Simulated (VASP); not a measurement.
Crystal: SrTe.

```
Sr Te
1.0
     4.07897    0.00000    0.00000
     0.00000    4.07897    0.00000
     0.00000    0.00000    4.07897
Sr Te
1 1
Cartesian
  0.0000 0.0000 0.0000
  2.0395 2.0395 2.0395
```

Base run:

* Program: VASP 6.6.1
* Functional: PBE-based screened hybrid with 35 % exact exchange
* Potentials or basis: VASP PAW PBE potentials, release 64 (Sr_sv, Te)
* Cutoff: 400 eV
* k mesh: 4 × 4 × 4
* Occupations: gaussian, width 0.01 eV
* Spin: no spin polarisation

Its results: band gap on the k mesh 1.79 eV; pressure -0.6 GPa.

Task: The run is repeated on the same cell with these changes: functional from PBE-based screened hybrid with 35 % exact exchange to PBE-based global hybrid with 35 % exact exchange. What comes out?

Result: Band gap on the k mesh 2.34 eV; pressure -0.5 GPa.

Caveats: the structure was generated, so it needn't be the stable form of SrTe; the PAW data sets were made with another functional, which shifts forces and pressure a little; spin-orbit coupling is left out, which moves the levels of the heavy elements.

A k mesh can miss the band edges.

Run times: of two timed runs behind this (inputs of 2 atoms), the shorter took 9.8 min of wall time and the longer 10 min, on one MPI rank of Intel Xeon 8259CL. Launch command: `mpirun -np 1 vasp_std > vasp.out`. The hosts were shared with other jobs.
